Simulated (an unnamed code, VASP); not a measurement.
TiO2 in VASP and in the unnamed code

```xyz
6
Lattice="2.6404 -2.6404 -0.0197 2.6404 2.6404 -0.0197 -2.6046 0.0000 4.8027" Properties=species:S:1:pos:R:3 pbc="T T T"
Ti    1.9892    1.9803    1.1810
Ti    0.6870   -1.9803    3.5824
O    -0.6357   -0.6600    3.2519
O     3.3119    0.6600    1.5114
O     2.0097   -0.6600    3.9128
O     0.6665    0.6600    0.8506
```

Alike in both runs: task single point; functional PBE; k mesh 6 × 6 × 6; occupations gaussian, width 0.05 eV; no spin polarisation; Hubbard terms Ti d U = 4.0 eV.

|  | VASP | unnamed code |
| --- | --- | --- |
| version | VASP 6.6.1 | unnamed code |
| potentials or method | VASP PAW PBE potentials, release 64 (Ti_sv, O) | scalar-relativistic, plane waves, PAW |
| plane-wave cutoff (eV) | 520 | 520 |
| valence electrons in the cell | 48 | 48 |

The unnamed code gave:

```
gap on the k mesh at the Fermi level (eV)                     : 2.46
least direct gap on the mesh (eV)                             : 3.00
pressure (GPa)                                                : 11.5
traceless stress, the component that is largest in VASP (GPa) : -10.48
rms of the force components (eV/Å)                            : 0.426
```

Question: Estimate VASP's values.

Answer: gap on the k mesh at the Fermi level (eV): 2.52; least direct gap on the mesh (eV): 3.08; pressure (GPa): 16.5; traceless stress, the component that is largest in VASP (GPa): -12.35; rms of the force components (eV/Å): 0.373.

The programs project onto different local orbitals, so the same U acts differently, and such runs can settle in different states. Atom by atom the forces differ by 0.053 eV/Å (rms over components).

Cost of the runs:

- unnamed code: 8.9 s of wall time on 4 threads of an Arm Neoverse N1, started by `dft run input.yaml --threads 4 --pin off --max-ram 8192MiB --backend cpu --events-out ev --progress --plain --runs-dir out`.

Each run was timed once on a shared host, so it is rough. A run may also have computed things that aren't shown. The unnamed code was a development build.
